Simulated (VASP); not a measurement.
Li2Y, 6 atoms in the cell. It takes space group Fd-3m (No. 227, cubic). The conventional cell has a = 7.436 Å, b = 7.436 Å, c = 7.436 Å, α = 90.00°, β = 90.00°, γ = 90.00°. Within 3.5 Å of Li (site symmetry -3m) lie 6 Li at 2.63 Å and 6 Y at 3.08 Å. Y (site symmetry -43m) has 12 Li at 3.08 Å and 4 Y at 3.22 Å within 4.1 Å. 

| Quantity | Value |
| --- | --- |
| Program | VASP 6.6.1 |
| Task | single point |
| Functional | PBE |
| Potentials or basis | VASP PAW PBE potentials, release 64 (Li_sv, Y_sv) |
| Cutoff | 750 eV |
| k mesh | 4 × 4 × 4 |
| Occupations | gaussian, width 0.1 eV |
| Spin | no spin polarisation |
| Dipole correction | no |
| Further INCAR settings | ALGO = Normal; EDIFF = 1e-06; NBANDS = 26 |

Potentials or basis: VASP PAW PBE potentials, release 64 (Li_sv, Y_sv).

The run is started by

```console
$ cat potpaw_PBE.64/Li_sv/POTCAR potpaw_PBE.64/Y_sv/POTCAR > POTCAR
$ mpirun -np 1 vasp_std > vasp.out
```

Hardware: 1 thread of Intel(R) Xeon(R) Processor (Emerald Rapids), with other jobs on the host.

Task: Estimate the wall time of this run.

Result: Wall time 84 s on 1 thread of Intel(R) Xeon(R) Processor (Emerald Rapids), on a shared host, peak memory 0.35 GiB. Counts: scf iterations 14, k points 8.
